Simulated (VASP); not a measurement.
# Ti12NO23 (a cell with a defect) in VASP: electric field gradients with PBE

Aim: the electric field gradients of Ti12NO23 (a cell with a defect) with PBE.

Program: VASP 6.6.1. These are calculated values, not measurements. Logs are shortened: lines on timing, memory, paths and dates and some standing lists are left out, and cuts for length are marked.

## Step 1: The cell of the first run

The cell holds a defect, 36 atoms: a = 6.494 Å, b = 6.494 Å, c = 8.872 Å, α = 90.00°, β = 90.00°, γ = 90.00°.

## Step 2: Electric field gradients, PBE, collinear spin, ferromagnetic start

INCAR

```
PREC     = Accurate       # precision mode
ENCUT    = 520            # plane-wave cutoff, eV
EDIFF    = 1E-8           # SCF threshold, eV
ISMEAR   = -1             # smearing method
SIGMA    = 0.01           # smearing width, eV
LREAL    = Auto         
LASPH    = T              # aspherical terms in the spheres
NELM     = 150            # most SCF steps
ALGO     = Normal         # electronic algorithm
ISIF     = 2              # what is computed and relaxed
LWAVE    = F              # write WAVECAR
LCHARG   = F              # write CHGCAR
ISPIN    = 2              # spin polarisation
MAGMOM   = 0 0 0 0 0 0 0 0 0 0 0 0 1 0 0 0 0 0 0 0 0 0 0 0 0 0 0 0 0 0 0 0 0 0 0 0 # initial moments
LORBIT   = 11             # projections on sites
LMAXMIX  = 4              # l up to which the mixer works
GGA      = PE             # functional
LEFG     = T            
NBANDS   = 172            # bands
LUSENCCL = F
```

KPOINTS

```
regular mesh
0
Gamma
  3 3 2
```

POSCAR

```
Ti12NO23
1.0
    4.5922000000      4.5922000000      0.0000000000
   -4.5922000000      4.5922000000      0.0000000000
    0.0000000000      0.0000000000      8.8722000000
Ti N O
12 1 23
Direct
    0.0000000000      0.0000000000      0.0000000000
    0.0000000000      0.0000000000      0.3333333333
    0.0000000000      0.0000000000      0.6666666667
    0.5000000000      0.5000000000      0.0000000000
    0.5000000000      0.5000000000      0.3333333333
    0.5000000000      0.5000000000      0.6666666667
    0.5000000000      0.0000000000      0.1666666667
    0.5000000000      0.0000000000      0.5000000000
    0.5000000000      0.0000000000      0.8333333333
    0.0000000000      0.5000000000      0.1666666667
    0.0000000000      0.5000000000      0.5000000000
    0.0000000000      0.5000000000      0.8333333333
    0.3049600000      0.0000000000      0.0000000000
    0.3049600000      0.0000000000      0.3333333333
    0.3049600000      0.0000000000      0.6666666667
    0.8049600000      0.5000000000      0.0000000000
    0.8049600000      0.5000000000      0.3333333333
    0.8049600000      0.5000000000      0.6666666667
    0.5000000000      0.3049600000      0.1666666667
    0.5000000000      0.3049600000      0.5000000000
    0.5000000000      0.3049600000      0.8333333333
    0.0000000000      0.8049600000      0.1666666667
    0.0000000000      0.8049600000      0.5000000000
    0.0000000000      0.8049600000      0.8333333333
    0.6950400000      0.0000000000      0.0000000000
    0.6950400000      0.0000000000      0.3333333333
    0.6950400000      0.0000000000      0.6666666667
    0.1950400000      0.5000000000      0.0000000000
    0.1950400000      0.5000000000      0.3333333333
    0.1950400000      0.5000000000      0.6666666667
    0.5000000000      0.6950400000      0.1666666667
    0.5000000000      0.6950400000      0.5000000000
    0.5000000000      0.6950400000      0.8333333333
    0.0000000000      0.1950400000      0.1666666667
    0.0000000000      0.1950400000      0.5000000000
    0.0000000000      0.1950400000      0.8333333333
```

Potentials or basis: VASP PAW PBE potentials, release 64 (Ti_sv, N, O).

Run with:

```sh
cat potpaw_PBE.64/Ti_sv/POTCAR potpaw_PBE.64/N/POTCAR potpaw_PBE.64/O/POTCAR > POTCAR
mpirun -np 1 vasp_std > vasp.out
```

OUTCAR:

```text
PREC = Accurate
   ENCUT = 520
   EDIFF = 1E-8
   ISMEAR = -1
   LREAL = Auto
   LASPH = T
   NELM = 150
   ISIF = 2
   ISPIN = 2
   LORBIT = 11
   GGA = PE

 ion  position               nearest neighbor table
   1  0.000  0.000  0.000-  22 1.95  24 1.95  34 1.95  36 1.95  13 1.98  25 1.98
   2  0.000  0.000  0.333-  22 1.95  34 1.95  23 1.95  35 1.95  14 1.98  26 1.98
   3  0.000  0.000  0.667-  24 1.95  36 1.95  35 1.95  23 1.95  15 1.98  27 1.98
   4  0.500  0.500  0.000-  19 1.95  21 1.95  31 1.95  33 1.95  16 1.98  28 1.98
   5  0.500  0.500  0.333-  19 1.95  31 1.95  20 1.95  32 1.95  17 1.98  29 1.98
   6  0.500  0.500  0.667-  21 1.95  33 1.95  32 1.95  20 1.95  18 1.98  30 1.98
   7  0.500  0.000  0.167-  14 1.95  26 1.95  25 1.95  13 1.95  19 1.98  31 1.98
   8  0.500  0.000  0.500-  14 1.95  15 1.95  26 1.95  27 1.95  20 1.98  32 1.98
   9  0.500  0.000  0.833-  15 1.95  27 1.95  25 1.95  13 1.95  21 1.98  33 1.98
  10  0.000  0.500  0.167-  17 1.95  29 1.95  28 1.95  16 1.95  22 1.98  34 1.98
  11  0.000  0.500  0.500-  17 1.95  18 1.95  29 1.95  30 1.95  23 1.98  35 1.98
  12  0.000  0.500  0.833-  18 1.95  30 1.95  28 1.95  16 1.95  24 1.98  36 1.98
  13  0.305  0.000  0.000-   7 1.95   9 1.95   1 1.98
  14  0.305  0.000  0.333-   7 1.95   8 1.95   2 1.98
  15  0.305  0.000  0.667-   9 1.95   8 1.95   3 1.98
  16  0.805  0.500  0.000-  10 1.95  12 1.95   4 1.98
  17  0.805  0.500  0.333-  10 1.95  11 1.95   5 1.98
[... 17 lines left out ...]
  35  0.000  0.195  0.500-   2 1.95   3 1.95  11 1.98
  36  0.000  0.195  0.833-   3 1.95   1 1.95  12 1.98

  LATTYP: Found a simple tetragonal cell.
 ALAT       =     6.4943515211
 C/A-ratio  =     1.3661410183

  Lattice vectors:

 A1 = (   4.5922000000,   4.5922000000,   0.0000000000)
 A2 = (  -4.5922000000,   4.5922000000,   0.0000000000)
 A3 = (   0.0000000000,   0.0000000000,   8.8722000000)

Analysis of symmetry for initial positions (statically):
=====================================================================
 Subroutine PRICEL returns:
 Original cell was already a primitive cell.

 Routine SETGRP: Setting up the symmetry group for a
 simple tetragonal supercell.

 Subroutine GETGRP returns: Found  4 space group operations
 (whereof  4 operations were pure point group operations)
 out of a pool of 16 trial point group operations.

The static configuration has the point symmetry C_2v.

Analysis of symmetry for dynamics (positions and initial velocities):
=====================================================================
 Subroutine PRICEL returns:
 Original cell was already a primitive cell.

 Routine SETGRP: Setting up the symmetry group for a
 simple tetragonal supercell.

 Subroutine GETGRP returns: Found  4 space group operations
 (whereof  4 operations were pure point group operations)
 out of a pool of 16 trial point group operations.

The dynamic configuration has the point symmetry C_2v.

Analysis of structural, dynamic, and magnetic symmetry:
=====================================================================
 Subroutine PRICEL returns:
 Original cell was already a primitive cell.

 Routine SETGRP: Setting up the symmetry group for a
 simple tetragonal supercell.

 Subroutine GETGRP returns: Found  4 space group operations
 (whereof  4 operations were pure point group operations)
 out of a pool of 16 trial point group operations.

The overall configuration has the point symmetry C_2v.

 Subroutine INISYM returns: Found  4 space group operations
 (whereof  4 operations are pure point group operations),
 and found     1 'primitive' translations

----------------------------------------------------------------------------------------

                                     Primitive cell

  volume of cell :     374.1992

  direct lattice vectors                    reciprocal lattice vectors
     4.592200000  4.592200000  0.000000000     0.108880275  0.108880275 -0.000000000
[... 178 lines left out ...]
  ext. energy  EPLUGINS =         0.00000000
  ---------------------------------------------------
  free energy    TOTEN  =      -320.12849468 eV

  energy without entropy =     -320.12849468  energy(sigma->0) =     -320.12849468

 E-fermi :   5.0703     XC(G=0): -11.4241

 val. band max:        4.8860630351   @ k =   0.0000   0.0000   0.0000
 cond. band min:       5.2608430308   @ k =   0.0000   0.3333   0.5000
 fundamental gap:      0.3747799957
 Fermi energy:         5.0702517165

 spin component 1

 k-point     1 :       0.0000    0.0000    0.0000
  band No.  band energies     occupation
      1     -52.0975      1.00000
      2     -52.0662      1.00000
      3     -52.0596      1.00000
      4     -52.0549      1.00000
      5     -52.0301      1.00000
      6     -52.0294      1.00000
[... 1253 lines left out ...]
    154       7.5605      0.00000
    155       7.6974      0.00000
 Fermi energy:         5.0702517165

 spin component 2

 k-point     1 :       0.0000    0.0000    0.0000
  band No.  band energies     occupation
      1     -52.0987      1.00000
      2     -52.0661      1.00000
      3     -52.0617      1.00000
      4     -52.0535      1.00000
      5     -52.0336      1.00000
      6     -52.0304      1.00000
[... 1253 lines left out ...]
    154       7.5673      0.00000
    155       7.7008      0.00000
 [bands above 155 left out]

------------------------ aborting loop because EDIFF is reached ----------------------------------------

  FORCE on cell =-STRESS in cart. coord.  units (eV):
  Direction    XX          YY          ZZ          XY          YZ          ZX
  --------------------------------------------------------------------------------------
  -------------------------------------------------------------------------------------
  Total       17.0854237     17.0854237     17.5685482      1.2948328      0.0000000      0.0000000
  in kB       73.1532169     73.1532169     75.2217702      5.5439764      0.0000000      0.0000000
  external PRESSURE =      73.8427347 kB  Pullay stress =       0.0000000 kB

 VOLUME and BASIS-vectors are now :
 -----------------------------------------------------------------------------
  energy-cutoff  :      520.00
  volume of cell :      374.20
      direct lattice vectors                 reciprocal lattice vectors
     4.592200000  4.592200000  0.000000000     0.108880275  0.108880275 -0.000000000
    -4.592200000  4.592200000  0.000000000    -0.108880275  0.108880275  0.000000000
     0.000000000  0.000000000  8.872200000     0.000000000 -0.000000000  0.112711616

 POSITION                                       TOTAL-FORCE (eV/Angst)
 -----------------------------------------------------------------------------------
      0.00000      0.00000      0.00000        -0.314164     -0.314164      0.000000
      0.00000      0.00000      2.95740        -0.031279     -0.031279      0.096365
      0.00000      0.00000      5.91480        -0.031279     -0.031279     -0.096365
      0.00000      4.59220      0.00000         0.025201      0.025201      0.000000
      0.00000      4.59220      2.95740        -0.037547     -0.037547      0.201513
      0.00000      4.59220      5.91480        -0.037547     -0.037547     -0.201513
[... 28 lines left out ...]
     -0.89566      0.89566      4.43610        -0.160241      0.168048      0.000000
     -0.89566      0.89566      7.39350        -0.202070      0.239258     -0.008896
 -----------------------------------------------------------------------------------
    total drift:                               -0.001911     -0.001911     -0.000000

  FREE ENERGIE OF THE ION-ELECTRON SYSTEM (eV)
  ---------------------------------------------------
  free  energy   TOTEN  =      -320.1284946776 eV

  energy  without entropy=     -320.1284946774  energy(sigma->0) =     -320.12849468

 Electric field gradients (V/A^2)
---------------------------------------------------------------------
 ion       V_xx      V_yy      V_zz      V_xy      V_xz      V_yz
---------------------------------------------------------------------
   1       5.263     5.263   -10.527   -15.682    -0.000     0.000
   2      10.636    10.636   -21.272     1.069     0.210     0.210
   3      10.636    10.636   -21.272     1.069    -0.210    -0.210
   4      11.432    11.432   -22.864     3.310    -0.000     0.000
   5      10.917    10.917   -21.833     2.951    -0.384    -0.384
   6      10.917    10.917   -21.833     2.951     0.384     0.384
[... 28 lines left out ...]
  35       0.437     0.365    -0.802   -22.350     0.000    -0.000
  36       3.374     0.486    -3.860   -16.904     3.077     3.293
---------------------------------------------------------------------

 Electric field gradients after diagonalization (V/A^2)
 (convention: |V_zz| > |V_xx| > |V_yy|)
----------------------------------------------------------------------
 ion       V_xx      V_yy      V_zz     asymmetry (V_yy - V_xx)/ V_zz
----------------------------------------------------------------------
   1     -10.527   -10.419    20.946       0.005
   2      11.708     9.567   -21.275       0.101
   3      11.708     9.567   -21.275       0.101
   4      14.742     8.121   -22.864       0.290
   5      13.876     7.966   -21.842       0.271
   6      13.876     7.966   -21.842       0.271
[... 28 lines left out ...]
  35     -21.949    -0.802    22.751       0.929
  36     -16.626    -2.269    18.895       0.760
----------------------------------------------------------------------

           NMR quadrupolar parameters

 Cq : quadrupolar parameter    Cq=e*Q*V_zz/h
 eta: asymmetry parameters     (V_yy - V_xx)/ V_zz
 Q  : nuclear electric quadrupole moment in mb (millibarn)
----------------------------------------------------------------------
 ion       Cq(MHz)       eta       Q (mb)
----------------------------------------------------------------------
   1       0.051       0.005       1.000
   2      -0.051       0.101       1.000
   3      -0.051       0.101       1.000
   4      -0.055       0.290       1.000
   5      -0.053       0.271       1.000
   6      -0.053       0.271       1.000
[... 28 lines left out ...]
  35       0.055       0.929       1.000
  36       0.046       0.760       1.000
----------------------------------------------------------------------

 total charge

# of ion       s       p       d       tot
------------------------------------------
    1        2.231   6.315   1.752  10.298
    2        2.223   6.302   1.718  10.243
    3        2.223   6.302   1.718  10.243
    4        2.222   6.303   1.719  10.245
    5        2.222   6.301   1.719  10.243
    6        2.222   6.301   1.719  10.243
[... 28 lines left out ...]
   35        1.573   3.504   0.000   5.077
   36        1.574   3.500   0.000   5.074
--------------------------------------------------
tot         64.181 158.612  20.743 243.536

 magnetization (x)

# of ion       s       p       d       tot
------------------------------------------
    1       -0.001  -0.002  -0.019  -0.022
    2       -0.000  -0.000  -0.003  -0.003
    3       -0.000  -0.000  -0.003  -0.003
    4        0.000   0.000  -0.002  -0.002
    5        0.000   0.001   0.001   0.002
    6        0.000   0.001   0.001   0.002
[... 28 lines left out ...]
   35        0.000   0.001   0.000   0.001
   36        0.001   0.029   0.000   0.029
--------------------------------------------------
tot          0.016   0.752  -0.044   0.724
```

It took 4.2 min on 1 × NVIDIA H100 80GB with 1 thread of Intel Xeon 8481C, shared host; peak memory 1.7 GiB.

What came out:

```
Free energy                                           : -320.1285 eV
Pressure                                              : 7.4 GPa
Largest force                                         : 0.831 eV/Å
Band gap on the k mesh                                : 0.37 eV
Net moment                                            : 1.00 μB per cell
Site moments                                          : Ti -0.02, -0.00, +0.00, -0.01 (each value once); N +0.44; O +0.00, +0.01, +0.03 (each value once) μB
Largest electric field gradient by atom               : Ti +20.9, -21.3, -22.9, -21.8, -36.5, -24.2, -21.2, -21.1 (each value once); N +105.6; O +20.1, +22.0, +21.6, +18.8, +22.3, +18.9, +22.8, +13.3, +20.4, +22.6 (each value once) V/Å²
Valence electrons inside the program's atomic spheres : Ti 10.30, 10.24 (each value once); N 3.70; O 5.08, 5.07 (each value once)
```

Forces on the atoms (eV/Å):
```
Ti  -0.314 -0.314  0.000
Ti  -0.031 -0.031  0.096
Ti  -0.031 -0.031 -0.096
Ti   0.025  0.025  0.000
Ti  -0.038 -0.038  0.202
Ti  -0.038 -0.038 -0.202
Ti   0.363  0.363  0.114
Ti   0.042  0.042  0.000
Ti   0.363  0.363 -0.114
Ti   0.005  0.005  0.037
Ti   0.032  0.032  0.000
Ti   0.005  0.005 -0.037
N   -0.588 -0.588  0.000
O   -0.203 -0.203  0.207
O   -0.203 -0.203 -0.207
O   -0.132 -0.132  0.000
O   -0.135 -0.135 -0.060
O   -0.135 -0.135  0.060
O    0.045 -0.154 -0.134
O   -0.004  0.004  0.000
O    0.045 -0.154  0.134
O    0.239 -0.202  0.009
O    0.168 -0.160  0.000
O    0.239 -0.202 -0.009
O    0.074  0.074  0.000
O    0.356  0.356  0.377
O    0.356  0.356 -0.377
O    0.130  0.130  0.000
O    0.116  0.116 -0.026
O    0.116  0.116  0.026
O   -0.154  0.045 -0.134
O    0.004 -0.004  0.000
O   -0.154  0.045  0.134
O   -0.202  0.239  0.009
O   -0.160  0.168  0.000
O   -0.202  0.239 -0.009
```

Electric field gradients, principal values (V/Å²):
| atom | least | middle | greatest (by size) |
| --- | --- | --- | --- |
| 1 Ti | -10.419 | -10.527 | 20.946 |
| 2 Ti | 9.567 | 11.708 | -21.275 |
| 3 Ti | 9.567 | 11.708 | -21.275 |
| 4 Ti | 8.121 | 14.742 | -22.864 |
| 5 Ti | 7.966 | 13.876 | -21.842 |
| 6 Ti | 7.966 | 13.876 | -21.842 |
| 7 Ti | 4.274 | 32.247 | -36.521 |
| 8 Ti | 6.368 | 17.813 | -24.181 |
| 9 Ti | 4.274 | 32.247 | -36.521 |
| 10 Ti | 7.951 | 13.218 | -21.169 |
| 11 Ti | 8.153 | 12.959 | -21.111 |
| 12 Ti | 7.951 | 13.218 | -21.169 |
| 13 N | -48.821 | -56.781 | 105.602 |
| 14 O | -3.266 | -16.787 | 20.053 |
| 15 O | -3.266 | -16.787 | 20.053 |
| 16 O | -2.091 | -19.933 | 22.023 |
| 17 O | -1.638 | -19.971 | 21.608 |
| 18 O | -1.638 | -19.971 | 21.608 |
| 19 O | -0.370 | -18.459 | 18.829 |
| 20 O | -0.724 | -21.539 | 22.263 |
| 21 O | -0.370 | -18.459 | 18.829 |
| 22 O | -2.269 | -16.626 | 18.895 |
| 23 O | -0.802 | -21.949 | 22.751 |
| 24 O | -2.269 | -16.626 | 18.895 |
| 25 O | -1.723 | -11.533 | 13.256 |
| 26 O | -4.914 | -15.512 | 20.426 |
| 27 O | -4.914 | -15.512 | 20.426 |
| 28 O | -1.999 | -20.021 | 22.020 |
| 29 O | -0.938 | -21.630 | 22.568 |
| 30 O | -0.938 | -21.630 | 22.568 |
| 31 O | -0.370 | -18.459 | 18.829 |
| 32 O | -0.724 | -21.539 | 22.263 |
| 33 O | -0.370 | -18.459 | 18.829 |
| 34 O | -2.269 | -16.626 | 18.895 |
| 35 O | -0.802 | -21.949 | 22.751 |
| 36 O | -2.269 | -16.626 | 18.895 |

Caveat: without QUAD_EFG the Cq values of the log hold for a quadrupole moment of 1 mb, not for the nuclei.
